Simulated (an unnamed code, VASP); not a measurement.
## Si3C in VASP and in the unnamed code

File INCAR:

```
SYSTEM = Si3C
PREC = Accurate
ENCUT = 600
EDIFF = 1E-6
ISMEAR = 0
SIGMA = 0.1
LREAL = .FALSE.
LASPH = .TRUE.
NELM = 100
ALGO = Normal
ISIF = 3
LWAVE = .FALSE.
LCHARG = .FALSE.
GGA = PE
IBRION = 2
NSW = 90
EDIFFG = -0.04
```

KPOINTS

```
regular mesh
0
G
  6 6 4
  0 0 0
```

The input POSCAR:

```
Si3C
1.0
    3.1532119400      0.0000000000      0.0000000000
   -1.5766059700      2.7307616500      0.0000000000
    0.0000000000      0.0000000000      4.4426378700
Si C
3 1
Direct
    0.5000000000      0.0000000000      0.5000000000
    0.0000000000      0.5000000000      0.5000000000
    0.5000000000      0.5000000000      0.5000000000
    0.0000000000      0.0000000000      0.5000000000
```

Input for the unnamed code:

```yaml
crystal:
  lattice:
    - [3.15321194, 0.0, 0.0]
    - [-1.57660597, 2.73076165, 0.0]
    - [0.0, 0.0, 4.44263787]
  atoms:
    - { symbol: Si, position: [0.5, 0.0, 0.5] }
    - { symbol: Si, position: [0.0, 0.5, 0.5] }
    - { symbol: Si, position: [0.5, 0.5, 0.5] }
    - { symbol: C, position: [0.0, 0.0, 0.5] }
basis:
  ecutwfc: 420
kpoints:
  mp_grid: { grid: [6, 6, 4] }
hamiltonian:
  xc: pbe
scf:
  occupations: { method: gaussian, width: 0.1 }
  lower_state_search: "off"
output:
  forces: true
  stress: true
  eigenvalues: true
relax:
  adjacent_minimum: "off"
  f_tol: 0.04
  max_steps: 70
  cell: { stress_tol: 0.4 }
```

Alike in both runs: task relaxation of cell and atoms; functional PBE; k mesh 6 × 6 × 4; occupations gaussian, width 0.1 eV; no spin polarisation.

|  | VASP | unnamed code |
| --- | --- | --- |
| version | VASP 6.6.1 | unnamed code |
| potentials or method | VASP PAW PBE potentials, release 64 (Si, C), cutoff 600 eV | scalar-relativistic, plane waves, PAW |
| valence electrons in the cell | 16 | 16 |

|  | VASP | unnamed code | unnamed code less VASP |
| --- | --- | --- | --- |
| gap on the k mesh at the Fermi level, each at its own relaxed structure (eV) | none | none | - |
| relaxed volume (Å³/atom) | 12.59 | 12.79 | +0.203 |
| relaxed cell length with the largest relative difference (Å) | 4.816 | 4.861 | +0.0446 |

A gap of «none» marks a metal or a gap that the smearing closes.

The k mesh is coarse, so the values compare programs but aren't converged. Noted on VASP's run: the volume moved by over 15 %.

Run times:

- unnamed code: 13 s of wall time on 1 thread of an Intel Xeon 6975P-C (Granite Rapids), started by `dft run input.yaml --threads 1 --pin off --max-ram 2048MiB --backend cpu --events-out ev --progress --plain --runs-dir out`.

Each time is that of a single run on a host shared with other jobs, which can slow it. The unnamed code's time covers its whole relaxation, of 23 steps. The unnamed code was a development build.
